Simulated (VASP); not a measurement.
The system is Nb.

```xyz
1
Lattice="2.8820 0.0000 0.0000 -0.9607 2.7172 0.0000 -0.9607 -1.3586 2.3532" Properties=species:S:1:pos:R:3 pbc="T T T"
Nb    0.0000    0.0000    0.0000
```

| Item | Value |
| --- | --- |
| Program | VASP 6.6.1 |
| Task | relaxation of volume and atoms at fixed shape |
| Functional | PBEsol |
| Potentials or basis | VASP PAW PBE potentials, release 64 (Nb_sv) |
| Cutoff | 500 eV |
| k mesh | 10 × 10 × 10 |
| Occupations | methfessel-paxton, width 0.05 eV |
| Spin | no spin polarisation |

At the start: pressure -8.6 GPa; volume 18.43 Å³/atom.

Task: How do energy, volume and symmetry change on relaxing?

Result: Over 4 steps the energy falls by 24.4 meV/atom and the volume is 17.52 Å³/atom (-4.9 %); space group Im-3m (No. 229, to 0.1 Å) before and after.

Step by step:
```tsv
step	energy change (eV)	largest force (eV/Å)	pressure (GPa)	volume (Å³)
1	0.0000	0.0000	-8.60	18.43
2	0.0606	0.0000	17.74	15.91
3	-0.0244	0.0000	-0.11	17.54
4	-0.0244	0.0000	0.07	17.52
```

Final structure:
```
Nb
1.0
     2.83413    0.00000    0.00000
    -0.94471    2.67205    0.00000
    -0.94471   -1.33602    2.31406
Nb
1
Direct
  0.00000 0.00000 0.00000
```

Caveat: the PAW data sets were made with another functional, which shifts forces and pressure a little.

Timing: the PBEsol cell relaxation behind this took 21 s on one MPI rank of Intel Xeon 8481C. Launch command: `mpirun -np 1 vasp_std > vasp.out`. The host was shared, so the time is rough.
